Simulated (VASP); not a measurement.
A run of VASP 6.6.1:

Contents of INCAR:

```
ALGO = Normal
EDIFF = 1E-6
ENCUT = 600
GGA = PE
GGA_COMPAT = False
ISIF = 2
ISMEAR = 0
ISPIN = 2
IVDW = 12
LASPH = True
LCHARG = False
LMAXMIX = 4
LORBIT = 11
LREAL = False
LWAVE = False
MAGMOM = 0.3 0
NBANDS = 20
NELM = 200
PREC = Accurate
SIGMA = 0.1
```

File KPOINTS:

```
k-points
0
Gamma
  6 6 6
```

File POSCAR:

```
VN
1.0
    0.0000000000      2.0624650000      2.0624650000
    2.0624650000      0.0000000000      2.0624650000
    2.0624650000      2.0624650000      0.0000000000
V N
1 1
Direct
    0.0000000000      0.0000000000      0.0000000000
    0.5000000000      0.5000000000      0.5000000000
```

Potentials or basis: VASP PAW PBE potentials, release 64 (V_sv, N).

The run is started by

```sh
$ cat potpaw_PBE.64/V_sv/POTCAR potpaw_PBE.64/N/POTCAR > POTCAR
$ mpirun -np 1 vasp_std > vasp.out
```

Hardware: 1 thread of Intel Xeon 8259CL, with other jobs on the host.

Q: Estimate the wall time of this run.

A: It took 17 s on 1 thread of Intel Xeon 8259CL, on a shared host, peak memory 0.16 GiB. Counts: scf iterations 14, k points 16.
